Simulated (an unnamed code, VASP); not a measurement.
# LiNbO3 in VASP and in the unnamed code

```
Li Nb O
1.0
     2.57510    1.48673    4.62177
    -2.57510    1.48673    4.62177
     0.00000   -2.97347    4.62177
Li Nb O
2 2 6
Cartesian
  0.0000 0.0000 3.8499
  0.0000 0.0000 10.7825
  0.0000 0.0000 -0.0606
  0.0000 0.0000 6.8721
  -0.6592 -1.4402 5.4352
  1.5768 0.1492 5.4352
  -0.9176 1.2909 5.4352
  -1.6575 -0.1958 7.7461
  0.6592 1.5333 7.7461
  0.9983 -1.3375 7.7461
```

Alike in both runs: task electric field gradients; functional PBEsol; k mesh 7 × 7 × 7; occupations fermi-dirac, width 0.02 eV; no spin polarisation.

|  | VASP | unnamed code |
| --- | --- | --- |
| version | VASP 6.6.1 | unnamed code |
| potentials or method | VASP PAW PBE potentials, release 64 (Li_sv, Nb_sv, O) | plane-wave PAW, scalar-relativistic |
| plane-wave cutoff (eV) | 520 | 420 |
| valence electrons in the cell | 68 | 68 |

|  | VASP | unnamed code | unnamed code less VASP |
| --- | --- | --- | --- |
| gap on the k mesh at the Fermi level (eV) | 3.52 | 3.54 | +0.014 |
| rms of the force components (eV/Å) | 0.080 | 0.073 | -0.0075 |
| size of Vzz on the site where it differs most (V/Å²) | 36.8 | 35.8 | -0.97 |

VASP's potentials were made for PBE, not for PBEsol, and the unnamed code warns of the same on its side. Atom by atom the forces differ by 0.011 eV/Å (rms over components). With one functional, cell and mesh, what is left measures potentials, basis and numerics.

Noted on VASP's run: the cutoff is under 1.25 times that of the potentials, so the pressure is a little rough.

Run times:

|  | VASP | unnamed code |
| --- | --- | --- |
| wall time | not given | 3.7 s |
| run on | 1 core | 4 threads |
| processor | Intel Xeon Platinum 8559C (Emerald Rapids) | Intel Xeon 6975P-C (Granite Rapids) |
| launch command | `mpirun -np 1 vasp_std > vasp.out` | `dft run input.yaml --threads 4 --pin off --max-ram 8192MiB --backend cpu --events-out ev --progress --plain --runs-dir out` |

Each run was timed once on a host shared with other jobs, which can slow it. A run may also have computed things that aren't shown. The unnamed code was a development build.
